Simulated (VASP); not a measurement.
## SbAu (zincblende type): single point with PBEsol

The system is SbAu (zincblende type).

```
CELL_PARAMETERS angstrom
0.00000 3.11088 3.11088
3.11088 0.00000 3.11088
3.11088 3.11088 0.00000
ATOMIC_POSITIONS crystal
Au 0.00000 0.00000 0.00000
Sb 0.25000 0.25000 0.25000
```

```
Program                : VASP 6.6.1
Task                   : single point
Functional             : PBEsol
Potentials or basis    : VASP PAW PBE potentials, release 64 (Au, Sb)
Cutoff                 : 500 eV
k mesh                 : 10 × 10 × 10
Occupations            : fermi-dirac, width 0.08 eV
Spin                   : no spin polarisation
Dipole correction      : no
Further INCAR settings : ALGO = Normal; EDIFF = 1e-06; NBANDS = 15
```

```
Pressure               : -3.4 GPa
Band gap on the k mesh : zero (bands 8 and 9 overlap by 3.68 eV)
```

Levels at points of the mesh, in eV from the Fermi level:
| k point | band 4 | band 5 | band 6 | band 7 | band 8 | band 9 | band 10 | band 11 | band 12 | band 13 |
| --- | --- | --- | --- | --- | --- | --- | --- | --- | --- | --- |
| (0.00, 0.00, 0.00) | -5.13 | -4.14 | -4.14 | 2.14 | 2.69 | 2.69 | 2.69 | 5.47 | 5.47 | 5.47 |
| (0.50, 0.00, 0.00) | -4.67 | -4.10 | -4.10 | -3.75 | 1.07 | 1.07 | 2.81 | 6.50 | 6.50 | 7.66 |
| (0.50, 0.50, 0.00) | -4.47 | -4.02 | -3.68 | -3.56 | -0.89 | -0.89 | 3.62 | 3.78 | 10.63 | 11.21 |

It took 21 s on 1 thread of Intel Xeon 8481C, on a shared host, peak memory 0.2 GiB.

Caveat: the cell stands under tension; the PAW data sets were made with another functional, which shifts forces and pressure a little; spin-orbit coupling is left out, which moves the levels of the heavy elements.
